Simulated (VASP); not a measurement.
# Hg (P6/mmm) in VASP: settings compared, part 2 of 2

VASP 6.6.1.

## Step 3: Single point, PBE, collinear spin

The input, INCAR:

```
PREC = Accurate
ENCUT = 500
EDIFF = 1E-6
ISMEAR = 0
SIGMA = 0.1
LREAL = F
LASPH = T
NELM = 200
ALGO = Normal
ISIF = 2
LWAVE = F
LCHARG = F
ISPIN = 2
MAGMOM = 0 0 0.5
LORBIT = 11
GGA = PE
NBANDS = 29
GGA_COMPAT = F
```

The input, KPOINTS:

```
Automatic mesh
0
Gamma
  6 6 6
```

The input, POSCAR:

```
Hg
1.0
    4.5400020208      0.0000000000      0.0000000000
   -2.2700010104      3.9317570832      0.0000000000
    0.0000000000      0.0000000000      3.8700000000
Hg
3
Direct
    0.3333333333      0.6666666667      0.5000000000
    0.0000000000      0.0000000000      0.0000000000
    0.6666666667      0.3333333333      0.5000000000
```

Potentials or basis: VASP PAW PBE potentials, release 64 (Hg).

On the command line:

```console
$ cat potpaw_PBE.64/Hg/POTCAR > POTCAR
$ mpirun -np 1 vasp_std > vasp.out
```

OUTCAR:

```text
PREC = Accurate
   ENCUT = 500
   EDIFF = 1E-6
   ISMEAR = 0
   LREAL = F
   LASPH = T
   NELM = 200
   ISIF = 2
   ISPIN = 2
   LORBIT = 11
   GGA = PE

 ion  position               nearest neighbor table
   1  0.333  0.667  0.500-   3 2.62   3 2.62   3 2.62   2 3.26   2 3.26   2 3.26   2 3.26   2 3.26
                             2 3.26
   2  0.000  0.000  0.000-   1 3.26   3 3.26   1 3.26   3 3.26   1 3.26   1 3.26   3 3.26   3 3.26
                             3 3.26   3 3.26   1 3.26   1 3.26
   3  0.667  0.333  0.500-   1 2.62   1 2.62   1 2.62   2 3.26   2 3.26   2 3.26   2 3.26   2 3.26
                             2 3.26

  LATTYP: Found a hexagonal cell.
 ALAT       =     4.5400020208
 C/A-ratio  =     0.8524225281

  Lattice vectors:

 A1 = (   4.5400020208,   0.0000000000,   0.0000000000)
 A2 = (  -2.2700010104,   3.9317570832,   0.0000000000)
 A3 = (   0.0000000000,   0.0000000000,   3.8700000000)

Analysis of symmetry for initial positions (statically):
=====================================================================
 Subroutine PRICEL returns:
 Original cell was already a primitive cell.

 Routine SETGRP: Setting up the symmetry group for a
 hexagonal supercell.

 Subroutine GETGRP returns: Found 24 space group operations
 (whereof 24 operations were pure point group operations)
 out of a pool of 24 trial point group operations.

The static configuration has the point symmetry D_6h.

Analysis of symmetry for dynamics (positions and initial velocities):
=====================================================================
 Subroutine PRICEL returns:
 Original cell was already a primitive cell.

 Routine SETGRP: Setting up the symmetry group for a
 hexagonal supercell.

 Subroutine GETGRP returns: Found 24 space group operations
 (whereof 24 operations were pure point group operations)
 out of a pool of 24 trial point group operations.

The dynamic configuration has the point symmetry D_6h.

Analysis of structural, dynamic, and magnetic symmetry:
=====================================================================
 Subroutine PRICEL returns:
 Original cell was already a primitive cell.

[... 156 lines left out ...]
  free energy    TOTEN  =         0.52986316 eV

  energy without entropy =        0.53793264  energy(sigma->0) =        0.53389790

 E-fermi :   3.1677     XC(G=0): -10.9242

 val. band max:        3.1553868700   @ k =   0.1667   0.1667   0.3333
 cond. band min:       3.1888298424   @ k =   0.3333  -0.0000   0.0000
 fundamental gap:      0.0334429723
 Fermi energy:         3.1677028896

 spin component 1

 k-point     1 :       0.0000    0.0000    0.0000
  band No.  band energies     occupation
      1      -6.8306      1.00000
      2      -5.1107      1.00000
      3      -4.8554      1.00000
      4      -4.8554      1.00000
      5      -4.6500      1.00000
      6      -4.6500      1.00000
[... 757 lines left out ...]
     28      16.9834      0.00000
     29      17.9655      0.00000

 [... further k-points ...]

 spin component 2

 k-point     1 :       0.0000    0.0000    0.0000
  band No.  band energies     occupation
      1      -6.8305      1.00000
      2      -5.1107      1.00000
      3      -4.8554      1.00000
      4      -4.8554      1.00000
      5      -4.6499      1.00000
      6      -4.6499      1.00000
[... 757 lines left out ...]
     28      16.9834      0.00000
     29      17.9655      0.00000

 [... further k-points ...]
[... 5 lines left out ...]
  --------------------------------------------------------------------------------------
  -------------------------------------------------------------------------------------
  Total        7.8890757      7.8890757      2.0662943      0.0000000     -0.0000000      0.0000000
  in kB      182.9713178    182.9713178     47.9235598      0.0000000     -0.0000000      0.0000000
  external PRESSURE =     137.9553985 kB  Pullay stress =       0.0000000 kB

 VOLUME and BASIS-vectors are now :
 -----------------------------------------------------------------------------
  energy-cutoff  :      500.00
  volume of cell :       69.08
      direct lattice vectors                 reciprocal lattice vectors
     4.540002021  0.000000000  0.000000000     0.220264219  0.127169606  0.000000000
    -2.270001010  3.931757083  0.000000000     0.000000000  0.254339212  0.000000000
     0.000000000  0.000000000  3.870000000     0.000000000  0.000000000  0.258397933

 POSITION                                       TOTAL-FORCE (eV/Angst)
 -----------------------------------------------------------------------------------
     -0.00000      2.62117      1.93500         0.000000      0.000000      0.000000
      0.00000      0.00000      0.00000         0.000000     -0.000000      0.000000
      2.27000      1.31059      1.93500        -0.000000      0.000000      0.000000
 -----------------------------------------------------------------------------------
    total drift:                                0.000000     -0.000000     -0.000000

  FREE ENERGIE OF THE ION-ELECTRON SYSTEM (eV)
  ---------------------------------------------------
  free  energy   TOTEN  =         0.5298631554 eV

  energy  without entropy=        0.5379326431  energy(sigma->0) =        0.53389790

 total charge

# of ion       s       p       d       tot
------------------------------------------
    1        0.881   0.392   9.343  10.616
    2        0.900   0.227   9.329  10.456
    3        0.881   0.392   9.343  10.616
--------------------------------------------------
tot          2.662   1.011  28.015  31.689

 magnetization (x)

# of ion       s       p       d       tot
------------------------------------------
    1        0.000  -0.000   0.000   0.000
    2        0.000   0.000   0.000   0.000
    3        0.000   0.000  -0.000   0.000
--------------------------------------------------
tot          0.000   0.000   0.000   0.000
```

stdout:

```text
POSCAR found type information on POSCAR Hg
 POSCAR found :  1 types and       3 ions
 scaLAPACK will be used
 LDA part: xc-table for (Slater+PW92), standard interpolation
 POSCAR, INCAR and KPOINTS ok, starting setup
 FFT: planning ... GRIDC
 FFT: planning ... GRID_SOFT
 FFT: planning ... GRID
 WAVECAR not read
 entering main loop
```

It took 78 s on 1 thread of Intel Xeon Platinum 8259CL at 2.50GHz (Skylake/Cascade Lake), shared host; peak memory 0.25 GiB.

Results:

- Free energy: 0.5299 eV
- Pressure: 13.8 GPa
- Band gap on the k mesh: zero (filled and empty bands overlap)
- Net moment: 0.00 μB per cell
- Valence electrons inside the program's atomic spheres: Hg 10.62, 10.46 (each value once)

Stress tensor (GPa, compression positive):
```
18.30  0.00  0.00
 0.00 18.30  0.00
 0.00  0.00  4.79
```

Caveat: the stress differs along the axes, from 5 to 18 GPa; spin-orbit coupling is left out, which moves the levels of the heavy elements.

The gap in the log of VASP goes by the Fermi energy; the results here count the filled bands.